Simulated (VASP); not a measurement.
Crystal: CuO.

```
CELL_PARAMETERS angstrom
3.28802 0.00000 0.00000
-1.64401 2.84751 0.00000
0.00000 0.00000 10.77005
ATOMIC_POSITIONS crystal
Cu 0.66667 0.33333 0.00000
Cu 0.33333 0.66667 0.25000
Cu 0.66667 0.33333 0.50000
Cu 0.33333 0.66667 0.75000
O 0.66667 0.33333 0.31260
O 0.33333 0.66667 0.06260
O 0.66667 0.33333 0.81260
O 0.33333 0.66667 0.56260
```

Base run:

```yaml
Program: VASP 6.6.1
Functional: LDA
Potentials_or_basis: VASP PAW LDA potentials, release 64 (Cu, O)
Cutoff: 600 eV
k_mesh: 7 × 7 × 2
Occupations: gaussian, width 0.05 eV
Spin: collinear spin, ferromagnetic start
Starting_moments: "[0.63, 0.63, 0.63, 0.63, 0.43, 0.43, 0.43, 0.43] μB"
Fixed_moment: 4 μB
Hubbard_terms: Cu d U = 1.0 eV
```

Its results: pressure -18.8 GPa; net moment 4.00 μB per cell; site moments Cu +0.59; O +0.36 μB; largest force 0.014 eV/Å.

Task: The run is repeated on the same cell with these changes: fixed moment from 4 μB to none; moments at the start from [0.63, 0.63, 0.63, 0.63, 0.43, 0.43, 0.4 to [0.4, 0.4, 0.4, 0.4, 0.26, 0.26, 0.26, 0. What comes out?

Result: Pressure -19.7 GPa; net moment 2.66 μB per cell; site moments Cu +0.40; O +0.23 μB; largest force 0.069 eV/Å.

Caveats: the cell stands under tension; the total moment is fixed, so each spin has its own Fermi level and the state may be an excited one (at least some runs).

Timing: of two timed runs behind this (LDA+U single point; inputs of 8 atoms), the shorter took 4.6 min of wall time and the longer 6 min, on one MPI rank of virtual AMD Turin. Launch command: `mpirun -np 1 vasp_std > vasp.out`. The hosts were shared, so the times are rough.
